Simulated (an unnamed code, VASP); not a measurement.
**Two plane-wave programs on NaF**

The input POSCAR:

```
NaF
1.0
    0.0000000000      2.5312613597      2.5312613597
    2.5312613597      0.0000000000      2.5312613597
    2.5312613597      2.5312613597      0.0000000000
Na F
1 1
Direct
    0.0000000000      0.0000000000      0.0000000000
    0.2500000000      0.2500000000      0.2500000000
```

File INCAR.step1:

```
SYSTEM = NaF
  PREC = Accurate
  ENCUT = 520
  EDIFF = 1E-5
  ISMEAR = 0
  SIGMA = 0.01
  LREAL = .False.
  LASPH = .True.
  NELM = 100
  ALGO = Normal
  ISIF = 2
  LWAVE = .True.
  LCHARG = .False.
  NBANDS = 14
  GGA = PE
```

The input INCAR.step2:

```
SYSTEM = NaF
  PREC = Accurate
  ENCUT = 520
  EDIFF = 1E-6
  ISMEAR = 0
  SIGMA = 0.01
  LREAL = .False.
  LASPH = .True.
  NELM = 100
  ALGO = Normal
  ISIF = 2
  LWAVE = .False.
  LCHARG = .False.
  GGA = PE
  LHFCALC = .True.
  AEXX = 0.1
  HFSCREEN = 0.1
  PRECFOCK = Normal
  NBANDS = 14
  ISTART = 1
```

Contents of KPOINTS:

```
regular mesh
0
Gamma
  4 4 4
  0 0 0
```

Input for the unnamed code:

```yaml
crystal:
  lattice:
    - [0.0, 2.5312613597, 2.5312613597]
    - [2.5312613597, 0.0, 2.5312613597]
    - [2.5312613597, 2.5312613597, 0.0]
  atoms:
    - { symbol: Na, position: [0.0, 0.0, 0.0] }
    - { symbol: F, position: [0.25, 0.25, 0.25] }
kpoints:
  mp_grid: { grid: [4, 4, 4] }
hamiltonian:
  xc: { exchange: pbe, correlation: pbe, exx: { coeff: 0.1, omega: 0.1 } }
scf:
  occupations: { method: fixed }
  n_extra_bands: 4
output:
  forces: true
  stress: true
  eigenvalues: true
```

Alike in both runs: task single point; functional PBE-based screened hybrid with a share of 0.1 of exact exchange and HFSCREEN = 0.1; k mesh 4 × 4 × 4; no spin polarisation.

|  | VASP | unnamed code |
| --- | --- | --- |
| version | VASP 6.6.1 | unnamed code |
| potentials or method | VASP PAW PBE potentials, release 64 (Na_pv, F) | plane waves |
| plane-wave cutoff (eV) | 520 | 420 |
| occupations | gaussian, width 0.01 eV | fixed |
| valence electrons in the cell | 14 | 16 |

```tsv
	VASP	unnamed code	unnamed code less VASP
gap on the k mesh at the Fermi level (eV)	6.57	6.58	+0.016
pressure (GPa)	1.5	1.5	-0.03
```

VASP's potentials were made for PBE, not for PBE-based screened hybrid. VASP's potentials hold 14 valence electrons a cell and the unnamed code's 16, so a difference there can come from the potentials and not from the codes. The unnamed code's warnings: stress exchange threshold loose, stress scf threshold loose.

The k mesh is coarse, so the values compare programs but aren't converged.

Time and hardware:

- unnamed code: 20 s of wall time on 4 threads (processor not recorded), started by `dft run input.yaml --threads 4 --pin off --max-ram 3686MiB --backend cpu --events-out ev --progress --plain --runs-dir out`.

Each time is that of a single run on a shared host, so it is rough. A run may also have computed things that aren't shown. The unnamed code was a development build. These times show the scale of the cost.
